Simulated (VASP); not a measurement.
# Ag (I4/mmm) in VASP: notebook

The runs below take Ag through single point, with PBEsol.

Everything below comes from runs of VASP 6.6.1. Logs are shortened: lines on timing, memory, paths and dates and some standing lists are left out, and cuts for length are marked.

**1. The cell of the first run**

It takes space group I4/mmm (No. 139, tetragonal). The conventional cell has a = 3.386 Å, b = 3.386 Å, c = 3.064 Å, α = 90.00°, β = 90.00°, γ = 90.00°. Ag (site symmetry 4/mmm) has 14 Ag at 2.84 to 3.39 Å within 3.7 Å.

**2. Single point, PBEsol (strain +0.050 along x and y, -0.050 along z)**

Contents of INCAR:

```
SYSTEM = Ag
ALGO = Fast ; EDIFF = 1E-7
ENCUT = 520 ; GGA = PS
ISIF = 2 ; ISMEAR = 0
LASPH = .TRUE. ; LCHARG = .TRUE.
LELF = .TRUE. ; LREAL = .FALSE.
LVHAR = .TRUE. ; LWAVE = .FALSE.
NBANDS = 12 ; NELM = 60
PREC = Accurate ; SIGMA = 0.15
```

Contents of KPOINTS:

```
k-points
0
G
  26 26 26
  0 0 0
```

Contents of POSCAR:

```
Ag
1.0
   -1.6931851937      1.6931851937      1.5319294609
    1.6931851937     -1.6931851937      1.5319294609
    1.6931851937      1.6931851937     -1.5319294609
Ag
1
Direct
    0.0000000000      0.0000000000      0.0000000000
```

Potentials or basis: VASP PAW PBE potentials, release 64 (Ag).

Started as:

```
> cat potpaw_PBE.64/Ag/POTCAR > POTCAR
> mpirun -np 1 vasp_std > vasp.out
```

OUTCAR:

```text
SYSTEM = Ag
   EDIFF = 1E-7
   ENCUT = 520
   GGA = PS
   ISIF = 2
   ISMEAR = 0
   LASPH = .TRUE.
   LREAL = .FALSE.
   NELM = 60
   PREC = Accurate

 ion  position               nearest neighbor table
   1  0.000  0.000  0.000-

  LATTYP: Found a body centered tetragonal cell.
 ALAT       =     3.3863703874
 C/A-ratio  =     0.9047619047

  Lattice vectors:

 A1 = (  -1.6931851937,   1.6931851937,   1.5319294609)
 A2 = (   1.6931851937,  -1.6931851937,   1.5319294609)
 A3 = (   1.6931851937,   1.6931851937,  -1.5319294609)

Analysis of symmetry for initial positions (statically):
=====================================================================
 Subroutine PRICEL returns:
 Original cell was already a primitive cell.

 Routine SETGRP: Setting up the symmetry group for a
 body centered tetragonal supercell.

 Subroutine GETGRP returns: Found 16 space group operations
 (whereof 16 operations were pure point group operations)
 out of a pool of 16 trial point group operations.

The static configuration has the point symmetry D_4h.

Analysis of symmetry for dynamics (positions and initial velocities):
=====================================================================
 Subroutine PRICEL returns:
 Original cell was already a primitive cell.

 Routine SETGRP: Setting up the symmetry group for a
 body centered tetragonal supercell.

 Subroutine GETGRP returns: Found 16 space group operations
 (whereof 16 operations were pure point group operations)
 out of a pool of 16 trial point group operations.

The dynamic configuration has the point symmetry D_4h.

 Subroutine INISYM returns: Found 16 space group operations
 (whereof 16 operations are pure point group operations),
 and found     1 'primitive' translations

----------------------------------------------------------------------------------------

                                     Primitive cell

  volume of cell :      17.5674

  direct lattice vectors                    reciprocal lattice vectors
    -1.693185194  1.693185194  1.531929461     0.000000000  0.295301425  0.326385785
     1.693185194 -1.693185194  1.531929461     0.295301425  0.000000000  0.326385785
     1.693185194  1.693185194 -1.531929461     0.295301425  0.295301425  0.000000000

  length of vectors
     2.842632596  2.842632596  2.842632596     0.440148398  0.440148398  0.417619280

  position of ions in fractional coordinates (direct lattice)
     0.000000000  0.000000000  0.000000000

  ion indices of the primitive-cell ions
   primitive index   ion index
                 1           1

----------------------------------------------------------------------------------------

 KPOINTS: k-points

Automatic generation of k-mesh.
 Grid dimensions read from file:
 generate k-points for:   26   26   26

 Generating k-lattice:

  Cartesian coordinates                     Fractional coordinates (reciprocal lattice)
     0.000000000  0.011357747  0.012553299     0.038461538  0.000000000  0.000000000
     0.011357747  0.000000000  0.012553299     0.000000000  0.038461538  0.000000000
     0.011357747  0.011357747  0.000000000     0.000000000  0.000000000  0.038461538

  Length of vectors
     0.016928785  0.016928785  0.016062280

  Shift w.r.t. Gamma in fractional coordinates (k-lattice)
     0.000000000  0.000000000  0.000000000

 Subroutine IBZKPT returns following result:
 ===========================================

 Found   1330 irreducible k-points:

 Following reciprocal coordinates:
            Coordinates               Weight
  0.000000  0.000000  0.000000      1.000000
  0.038462  0.000000 -0.000000      8.000000
  0.076923  0.000000 -0.000000      8.000000
  0.115385  0.000000 -0.000000      8.000000
  0.153846 -0.000000  0.000000      8.000000
  0.192308  0.000000 -0.000000      8.000000
[... 16 lines left out ...]
  0.346154  0.038462 -0.000000     16.000000
  0.384615  0.038462 -0.000000     16.000000
 [... further k-points ...]
   k-points           NKPTS =   1330   k-points in BZ     NKDIM =   1330   number of bands    NBANDS=     12
   number of dos      NEDOS =    301   number of ions     NIONS =      1
   total plane-waves  NPLWV =  13824
   dimension x,y,z NGX =    24 NGY =   24 NGZ =   24
   dimension x,y,z NGXF=    48 NGYF=   48 NGZF=   48
   ions per type =               1
   NGX,Y,Z   is equivalent  to a cutoff of  14.04, 14.04, 14.04 a.u.
   NGXF,Y,Z  is equivalent  to a cutoff of  28.07, 28.07, 28.07 a.u.
 SYSTEM =  Ag
   PREC   = accura    normal or accurate (medium, high low for compatibility)
   ISTART =      0    job   : 0-new  1-cont  2-samecut
   ICHARG =      2    charge: 1-file 2-atom 10-const
   ISPIN  =      1    spin polarized calculation?
   LNONCOLLINEAR =      F non collinear calculations
   LSORBIT =      F    spin-orbit coupling
   LASPH  =      T    aspherical Exc in radial PAW
   ENCUT  =  520.0 eV  38.22 Ry    6.18 a.u.   5.29  5.29  5.29*2*pi/ulx,y,z
   NELM   =     60;   NELMIN=  2; NELMDL= -5     # of ELM steps
   EDIFF  = 0.1E-06   stopping-criterion for ELM
   LREAL  =      F    real-space projection
   EDIFFG = 0.1E-05   stopping-criterion for IOM
   NSW    =      0    number of steps for IOM
   IBRION =     -1    ionic relax: 0-MD 1-quasi-New 2-CG
   NFREE  =      0    steps in history (QN), initial steepest desc. (CG)
   ISIF   =      2    stress and relaxation
   ISYM   =      2    0-nonsym 1-usesym 2-fastsym
   POTIM  = 0.5000    time-step for ionic-motion
   TEBEG  =    0.0;   TEEND  =   0.0 temperature during run
   PSTRESS=    0.0 pullay stress
   NELECT =      11.0000    total number of electrons
   NUPDOWN=      -1.0000    fix difference up-down
   EMIN   =  10.00;   EMAX   =-10.00  energy-range for DOS
   EFERMI =   0.00;   METHOD = LEGACY
   ISMEAR =     0;   SIGMA  =   0.15  broadening in eV -4-tet -1-fermi 0-gaus
   EFERMI_NEDOS =   21; number of points for ismear=-14 and -15
   IALGO  =     68    algorithm
   IMIX   =      4    mixing-type and parameters
     AMIX     =   0.40;   BMIX     =  1.00
     AMIX_MAG =   1.60;   BMIX_MAG =  1.00
  volume/ion in A,a.u.               =      17.57       118.55
  Fermi-wavevector in a.u.,A,eV,Ry     =   1.400565  2.646683 26.688935  1.961581
  Thomas-Fermi vector in A             =   2.523513
   LORBIT       =      0    0 simple, 1 ext, 2 COOP (PROOUT), +10 PAW based schemes
   GGA     = PS    functional components
   LHFCALC =     F    Hartree Fock is set to
   AEXX    =    0.0000 exact exchange contribution
   IVDW    =     0    specifies the selected vdW correction
   LEPSILON=     F    determine dielectric tensor
   LRPA    =     F    only Hartree local field effects (RPA)
 non-spin polarized calculation
 RMM-DIIS sequential band-by-band and
 Gauss-broadening in eV      SIGMA  =   0.15
  energy-cutoff  :      520.00
  volume of cell :       17.57
 maximum number of plane-waves:       489
 NGX is ok and might be reduce to    24

 number of electron      10.9999997 magnetization

 Free energy of the ion-electron system (eV)
  ---------------------------------------------------
  ext. energy  EPLUGINS =         0.00000000
  ---------------------------------------------------
  free energy    TOTEN  =        -3.26317736 eV

  energy without entropy =       -3.25953284  energy(sigma->0) =       -3.26135510

 E-fermi :   7.8338     XC(G=0): -12.2327

 val. band max:        7.8337918591   @ k =  -0.1154   0.4615   0.0769
 cond. band min:       7.8342082514   @ k =  -0.4231   0.5000   0.0385
 fundamental gap:      0.0004163922
 Fermi energy:         7.8338153607

 k-point     1 :       0.0000    0.0000    0.0000
  band No.  band energies     occupation
      1       0.2183      2.00000
      2       2.7688      2.00000
      3       3.2444      2.00000
      4       3.2444      2.00000
      5       3.9996      2.00000
      6       4.5434      2.00000
      7      24.9766      0.00000
      8      24.9766      0.00000
      9      26.9889      0.00000
     10      30.8619      0.00000
     11      30.8619      0.00000
     12      31.3758      0.00000

 k-point     2 :       0.0385    0.0000   -0.0000
  band No.  band energies     occupation
      1       0.2685      2.00000
      2       2.7788      2.00000
      3       3.2430      2.00000
      4       3.2480      2.00000
      5       4.0039      2.00000
      6       4.5314      2.00000
      7      24.9480      0.00000
      8      25.0053      0.00000
      9      26.8434      0.00000
     10      30.2366      0.00000
     11      30.5393      0.00000
     12      31.2719      0.00000

 k-point     3 :       0.0769    0.0000   -0.0000
  band No.  band energies     occupation
      1       0.4168      2.00000
      2       2.7981      2.00000
      3       3.2381      2.00000
      4       3.2696      2.00000
      5       4.0180      2.00000
      6       4.4985      2.00000
      7      24.8373      0.00000
      8      25.0866      0.00000
      9      26.3647      0.00000
     10      29.4888      0.00000
     11      29.7839      0.00000
     12      30.6013      0.00000

 k-point     4 :       0.1154    0.0000   -0.0000
  band No.  band energies     occupation
      1       0.6558      2.00000
      2       2.7992      2.00000
      3       3.2301      2.00000
      4       3.3371      2.00000
      5       4.0455      2.00000
      6       4.4523      2.00000
      7      24.5556      0.00000
      8      25.2052      0.00000
      9      25.5371      0.00000
     10      28.8509      0.00000
     11      28.9685      0.00000
     12      29.8562      0.00000

 k-point     5 :       0.1538   -0.0000    0.0000
  band No.  band energies     occupation
      1       0.9678      2.00000
      2       2.7623      2.00000
      3       3.2284      2.00000
      4       3.4704      2.00000
      5       4.0897      2.00000
      6       4.4029      2.00000
      7      23.8305      0.00000
      8      24.6593      0.00000
      9      25.3272      0.00000
     10      27.8785      0.00000
     11      28.4587      0.00000
     12      29.6125      0.00000
[... 228 lines left out ...]
      1       1.8562      2.00000
      2       2.4638      2.00000
      3       3.9017      2.00000
      4       4.2310      2.00000
      5       4.4426      2.00000
      6       4.5022      2.00000
      7      18.6020      0.00000
      8      22.3053      0.00000
      9      23.7552      0.00000
     10      26.5176      0.00000
     11      27.7832      0.00000
     12      30.7721      0.00000

 k-point    22 :       0.3077    0.0385    0.0000
  band No.  band energies     occupation
      1       1.8412      2.00000
      2       2.3723      2.00000
      3       4.1879      2.00000
      4       4.3535      2.00000
      5       4.5718      2.00000
      6       5.0136      2.00000
      7      17.0534      0.00000
      8      21.7271      0.00000
      9      22.9674      0.00000
     10      26.6871      0.00000
     11      27.7767      0.00000
     12      31.2658      0.00000

 k-point    23 :       0.3462    0.0385   -0.0000
  band No.  band energies     occupation
      1       1.7810      2.00000
      2       2.2925      2.00000
      3       4.2027      2.00000
      4       4.5727      2.00000
      5       4.7484      2.00000
      6       5.7582      2.00000
      7      15.5695      0.00000
      8      21.2398      0.00000
      9      22.2849      0.00000
     10      26.8281      0.00000
     11      27.8312      0.00000
     12      31.6078      0.00000

 k-point    24 :       0.3846    0.0385   -0.0000
  band No.  band energies     occupation
      1       1.7141      2.00000
      2       2.2293      2.00000
      3       4.2103      2.00000
      4       4.6578      2.00000
      5       4.9678      2.00000
      6       6.6135      2.00000
      7      14.1972      0.00000
      8      20.8590      0.00000
      9      21.7400      0.00000
     10      26.9374      0.00000
     11      27.9149      0.00000
     12      31.7771      0.00000

 [... further k-points ...]

------------------------ aborting loop because EDIFF is reached ----------------------------------------

  FORCE on cell =-STRESS in cart. coord.  units (eV):
  Direction    XX          YY          ZZ          XY          YZ          ZX
  --------------------------------------------------------------------------------------
  -------------------------------------------------------------------------------------
  Total       -0.5142198     -0.5142198     -0.5433893      0.0000000      0.0000000      0.0000000
  in kB      -46.8977144    -46.8977144    -49.5580211      0.0000000      0.0000000      0.0000000
  external PRESSURE =     -47.7844833 kB  Pullay stress =       0.0000000 kB

 VOLUME and BASIS-vectors are now :
 -----------------------------------------------------------------------------
  energy-cutoff  :      520.00
  volume of cell :       17.57
      direct lattice vectors                 reciprocal lattice vectors
    -1.693185194  1.693185194  1.531929461     0.000000000  0.295301425  0.326385785
     1.693185194 -1.693185194  1.531929461     0.295301425  0.000000000  0.326385785
     1.693185194  1.693185194 -1.531929461     0.295301425  0.295301425  0.000000000

 POSITION                                       TOTAL-FORCE (eV/Angst)
 -----------------------------------------------------------------------------------
      0.00000      0.00000      0.00000         0.000000     -0.000000     -0.000000
 -----------------------------------------------------------------------------------
    total drift:                               -0.000000      0.000000      0.000000

  FREE ENERGIE OF THE ION-ELECTRON SYSTEM (eV)
  ---------------------------------------------------
  free  energy   TOTEN  =        -3.2631773573 eV

  energy  without entropy=       -3.2595328420  energy(sigma->0) =       -3.26135510
```

It took 78 s on 1 thread of Intel Xeon 6975P-C (Granite Rapids), shared host; peak memory 0.37 GiB.

Results:

- Free energy: -3.2632 eV
- Pressure: -4.8 GPa
- Band gap on the k mesh: zero (an odd number of electrons rules out a gap without spin polarisation)

Levels at points of the mesh, in eV from the Fermi level:
```
           k point  band 3  band 4  band 5  band 6  band 7  band 8  band 9  band 10
(0.00, 0.00, 0.00)   -4.59   -4.59   -3.83   -3.29   17.14   17.14   19.16    23.03
(0.50, 0.00, 0.00)   -3.59   -3.11   -2.55    0.17    4.35   12.71   13.47    19.14
(0.50, 0.50, 0.00)   -3.94   -3.53   -2.60   -0.43    3.33   14.34   15.81    20.84
(0.50, 0.50, 0.50)   -2.81   -2.81   -2.68    5.83    5.83    8.80   11.48    12.36
```

Caveat: the cell differs from its parent crystal (strain +0.050 along x and y, -0.050 along z); the cell stands under tension; the PAW data sets were made with another functional, which shifts forces and pressure a little.

**3. Single point, PBEsol (strain +0.050 along x and y, -0.025 along z)**

Contents of INCAR:

```
  ALGO = Fast
  EDIFF = 1E-7
  ENCUT = 520
  GGA = PS
  ISIF = 2
  ISMEAR = 0
  LASPH = True
  LCHARG = False
  LREAL = False
  LWAVE = False
  NBANDS = 12
  NELM = 60
  PREC = Accurate
  SIGMA = 0.15
```

Contents of KPOINTS:

```
k-points
0
Gamma
  26 26 26
```

Contents of POSCAR:

```
Ag
1.0
   -1.6931851937      1.6931851937      1.5722433941
    1.6931851937     -1.6931851937      1.5722433941
    1.6931851937      1.6931851937     -1.5722433941
Ag
1
Direct
    0.0000000000      0.0000000000      0.0000000000
```

Potentials or basis: VASP PAW PBE potentials, release 64 (Ag).

Started as:

```
> cat potpaw_PBE.64/Ag/POTCAR > POTCAR
> mpirun -np 1 vasp_std > vasp.out
```

It took 78 s on 1 thread of Intel Xeon 6975P-C (Granite Rapids), shared host; peak memory 0.38 GiB.

The run converged. Its results:

- Free energy: -3.2457 eV
- Pressure: -6.9 GPa
- Band gap on the k mesh: zero (an odd number of electrons rules out a gap without spin polarisation)

Stress tensor (GPa, compression positive):
```
-6.73  0.00  0.00
 0.00 -6.73  0.00
 0.00  0.00 -7.21
```

Levels at points of the mesh, in eV from the Fermi level:
```
           k point  band 3  band 4  band 5  band 6  band 7  band 8  band 9  band 10
(0.00, 0.00, 0.00)   -4.56   -4.56   -3.68   -3.30   17.25   17.25   18.67    22.69
(0.50, 0.00, 0.00)   -3.52   -3.16   -2.54    0.17    4.09   12.73   13.42    18.93
(0.50, 0.50, 0.00)   -3.78   -3.45   -2.58   -0.26    3.36   13.94   15.11    20.17
(0.50, 0.50, 0.50)   -2.79   -2.79   -2.69    6.01    6.01    8.15   11.44    12.38
```

Caveat: the cell differs from its parent crystal (strain +0.050 along x and y, -0.025 along z); the cell stands under tension; the PAW data sets were made with another functional, which shifts forces and pressure a little.
